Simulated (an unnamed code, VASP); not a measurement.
**Two plane-wave programs on WS2**

```xyz
3
Lattice="1.4527 0.8387 5.6703 -1.4527 0.8387 5.6703 0.0000 -1.6774 5.6703" Properties=species:S:1:pos:R:3 pbc="T T T"
W     0.0000    0.0000    0.0000
S     0.0000    0.0000   12.7632
S     0.0000    0.0000    9.8833
```

Change from the starting cell: strain -0.080 along x and y, -0.080 along z, atoms carried along.

Alike in both runs: task single point; functional r2SCAN; k mesh 12 × 12 × 12; occupations gaussian, width 0.05 eV; no spin polarisation.

|  | VASP | unnamed code |
| --- | --- | --- |
| version | VASP 6.6.1 | unnamed code |
| potentials or method | VASP PAW PBE potentials, release 64 (W_sv, S) | scalar-relativistic, plane waves, PAW |
| plane-wave cutoff (eV) | 520 | 500 |
| valence electrons in the cell | 26 | 26 |

The unnamed code gave:

| Property | Result |
| --- | --- |
| gap on the k mesh at the Fermi level (eV) | 0.79 |
| least direct gap on the mesh (eV) | 2.70 |
| pressure (GPa) | 77.7 |
| traceless stress, the component that is largest in VASP (GPa) | 2.47 |
| rms of the force components (eV/Å) | 2.994 |

Which values does VASP return?

gap on the k mesh at the Fermi level (eV): 0.81; least direct gap on the mesh (eV): 2.72; pressure (GPa): 78.3; traceless stress, the component that is largest in VASP (GPa): 2.28; rms of the force components (eV/Å): 3.013.

VASP's potentials were made for PBE, not for r2SCAN. Atom by atom the forces differ by 0.019 eV/Å (rms over components). Both programs put the cell under a high pressure, so it lies far from rest at this level.

Neither program's run includes spin-orbit coupling. Noted on VASP's run: the cell as given lies far from equilibrium.

Run times:

- unnamed code: 28 s of wall time on 1 thread of an Intel Xeon Platinum 8375C (Ice Lake), started by `dft run input.yaml --threads 1 --pin off --max-ram 2560MiB --backend cpu --events-out ev --progress --plain --runs-dir out`.

Each time is that of a single run on a shared host, so it is rough. A run may also have computed things that aren't shown. The unnamed code was a development build. These times show the scale of the cost.
